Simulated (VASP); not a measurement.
Crystal: BaZrO3.

```
CELL_PARAMETERS angstrom
4.19134 0.00000 0.00000
0.00000 4.19134 0.00000
0.00000 0.00000 4.19134
ATOMIC_POSITIONS crystal
Ba 0.00000 0.00000 0.00000
Zr 0.50000 0.50000 0.50000
O 0.00000 0.50000 0.50000
O 0.50000 0.00000 0.50000
O 0.50000 0.50000 0.00000
```

```yaml
Program: VASP 6.6.1
Task: relaxation of cell and atoms
Functional: PBE
Dispersion: D4
Potentials_or_basis: VASP PAW PBE potentials, release 64 (Ba_sv, Zr_sv, O)
Cutoff: 600 eV
k_mesh: 4 × 4 × 4
Occupations: gaussian, width 0.01 eV
Spin: no spin polarisation
```

At the start: pressure 2.7 GPa; volume 14.73 Å³/atom.

Where does the relaxation end?

Over 3 steps the energy falls by 2.1 meV/atom and the volume is 14.98 Å³/atom (+1.7 %); space group Pm-3m (No. 221, to 0.1 Å) before and after.

The path:
| step | energy change (eV) | largest force (eV/Å) | pressure (GPa) | volume (Å³) |
| --- | --- | --- | --- | --- |
| 1 | 0.0000 | 0.0000 | 2.69 | 73.63 |
| 2 | 0.0020 | 0.0000 | -2.75 | 76.30 |
| 3 | -0.0104 | 0.0000 | 0.00 | 74.89 |

Final structure:
```
Ba Zr O
1.0
     4.21508    0.00000    0.00000
     0.00000    4.21508    0.00000
     0.00000    0.00000    4.21508
Ba Zr O
1 1 3
Direct
  0.00000 0.00000 0.00000
  0.50000 0.50000 0.50000
  0.00000 0.50000 0.50000
  0.50000 0.00000 0.50000
  0.50000 0.50000 0.00000
```

The PBE+D4 cell relaxation behind this (5 atoms in its input) took 64 s (wall time) on one MPI rank of Intel Xeon 8481C. Launch command: `mpirun -np 1 vasp_std > vasp.out`. The host was shared with other jobs, which can slow a run.
